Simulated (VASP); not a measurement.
**Hf6MgO16 (a cell with a defect): single point with PBE**

System: Hf6MgO16 (a cell with a defect).

```
Hf Mg O
1.0
    -0.89291    5.21249    5.27760
     4.26871    0.00000    5.27256
     5.16162    5.21249   -0.00503
Hf Mg O
6 1 16
Direct
  0.44005 0.27670 0.02688
  0.94346 0.77472 0.50632
  0.01567 0.77551 0.94124
  0.09125 0.22105 0.48964
  0.55231 0.75530 0.94530
  0.97261 0.24112 0.06170
  0.59402 0.52106 0.48993
  0.12046 0.85125 0.61514
  0.65946 0.35808 0.05420
  0.10330 0.42276 0.13206
  0.63267 0.90038 0.64014
  0.33596 0.66223 0.92937
  0.89192 0.16042 0.38663
  0.39285 0.07843 0.33449
  0.92278 0.57898 0.84178
  0.29579 0.02412 0.04683
  0.82871 0.51129 0.53832
  0.05806 0.12111 0.80490
  0.66119 0.63720 0.19931
  0.20177 0.48876 0.43837
  0.70142 0.99611 0.93252
  0.43787 0.35961 0.72855
  0.94355 0.89122 0.19146
```

| Quantity | Value |
| --- | --- |
| Program | VASP 6.6.1 |
| Task | single point |
| Functional | PBE |
| Potentials or basis | VASP PAW PBE potentials, release 64 (Hf_pv, Mg, O) |
| Cutoff | 520 eV |
| k mesh | 1 × 1 × 1, shifted |
| Occupations | fermi-dirac, width 0.01 eV |
| Spin | no spin polarisation |

The largest force is 0.208 eV/Å.

Forces on the atoms (eV/Å):
```
Hf   0.097  0.019  0.075
Hf   0.092  0.056 -0.047
Hf  -0.135 -0.044  0.116
Hf  -0.092  0.028  0.019
Hf  -0.128  0.091 -0.136
Hf   0.046  0.038 -0.030
Mg  -0.020 -0.049 -0.012
O    0.133 -0.060 -0.094
O   -0.107 -0.144  0.038
O   -0.164  0.010  0.012
O   -0.051  0.133  0.043
O    0.158  0.088 -0.025
O   -0.131  0.017  0.066
O    0.081 -0.107 -0.015
O    0.162 -0.032  0.009
O    0.011  0.023  0.037
O   -0.049  0.137  0.090
O    0.028 -0.117  0.002
O   -0.059 -0.172  0.022
O    0.057 -0.119 -0.118
O   -0.012  0.010  0.012
O    0.000  0.064 -0.014
O    0.082  0.131 -0.048
```

Levels at points of the mesh, in eV from the Fermi level:
| k point | band 79 | band 80 | band 81 | band 82 | band 83 | band 84 |
| --- | --- | --- | --- | --- | --- | --- |
| (0.25, 0.25, 0.25) | -0.22 | -0.14 | -0.07 | 0.09 | 4.89 | 5.00 |

It took 7.3 min on 1 thread of Intel(R) Xeon(R) Processor (Emerald Rapids) (shared host), peak memory 0.4 GiB.

Caveat: the k points lie up to 0.55 Å⁻¹ apart; the cell carries a net charge on a neutralising background, which shifts energy and pressure; the cell is charged against a uniform background, so pressure and absolute levels hang on convention; spin-orbit coupling is left out, which moves the levels of the heavy elements.
